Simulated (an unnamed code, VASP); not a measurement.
One calculation of Ta2C, two programs

Contents of INCAR:

```
ALGO = Normal ; EDIFF = 1E-7
ENCUT = 520 ; GGA = PS
ISIF = 2 ; ISMEAR = 0
LASPH = True ; LCHARG = False
LREAL = False ; LWAVE = False
NBANDS = 20 ; NELM = 60
PREC = Accurate ; SIGMA = 0.15
```

KPOINTS

```
k-points
0
Gamma
  18 18 10
```

The input POSCAR:

```
Ta2C
1.0
    3.0953007044      0.0000000000      0.0000000000
   -1.5476503522      2.6806090424      0.0000000000
    0.0000000000      0.0000000000      5.1671342936
Ta C
2 1
Direct
    0.3333333333      0.6666666667      0.2528761934
    0.6666666667      0.3333333333      0.7471238066
    0.0000000000      0.0000000000      0.0000000000
```

Input for the unnamed code:

```yaml
crystal:
  lattice:
    - [3.0953007044, 0.0, 0.0]
    - [-1.5476503522, 2.6806090424, 0.0]
    - [0.0, 0.0, 5.1671342936]
  atoms:
    - { symbol: Ta, position: [0.3333333333, 0.6666666667, 0.2528761934] }
    - { symbol: Ta, position: [0.6666666667, 0.3333333333, 0.7471238066] }
    - { symbol: C, position: [0.0, 0.0, 0.0] }
basis:
  ecutwfc: 420
kpoints:
  mp_grid: { grid: [18, 18, 10] }
hamiltonian:
  xc: pbesol
scf:
  occupations: { method: gaussian, width: 0.15 }
output:
  forces: true
  stress: true
  eigenvalues: true
```

Change from the starting cell: strain +0.000 along x and y, +0.050 along z, atoms carried along.

Alike in both runs: task single point; functional PBEsol; k mesh 18 × 18 × 10; occupations gaussian, width 0.15 eV; no spin polarisation.

|  | VASP | unnamed code |
| --- | --- | --- |
| version | VASP 6.6.1 | unnamed code |
| potentials or method | VASP PAW PBE potentials, release 64 (Ta_pv, C) | scalar-relativistic, plane waves, PAW |
| plane-wave cutoff (eV) | 520 | 420 |
| valence electrons in the cell | 26 | 30 |

```tsv
	VASP	unnamed code	unnamed code less VASP
gap on the k mesh at the Fermi level (eV)	none	none	-
pressure (GPa)	-12.4	-12.8	-0.40
traceless stress, the component that is largest in VASP (GPa)	-11.34	-11.35	-0.007
rms of the force components (eV/Å)	0.249	0.267	+0.0181
```

VASP's potentials were made for PBE, not for PBEsol. Atom by atom the forces differ by 0.018 eV/Å (rms over components). A gap of «none» marks a metal or a gap that the smearing closes. VASP's potentials hold 26 valence electrons a cell and the unnamed code's 30, so a difference there can come from the potentials and not from the codes.

Spin-orbit coupling is off throughout.

Cost of the runs:

|  | unnamed code | VASP |
| --- | --- | --- |
| wall time | 1.8 s | not given |
| run on | 2 threads | 1 core |
| processor | AMD EPYC 9R45 (Zen 5) | Intel Xeon 8259CL |
| launch command | `dft run input.yaml --threads 2 --pin off --max-ram 5120MiB --backend cpu --events-out ev --progress --plain --runs-dir out` | `mpirun -np 1 vasp_std > vasp.out` |

Each time is that of a single run on a shared host, so it is rough. A time includes anything else that the run computed. The unnamed code was a development build.
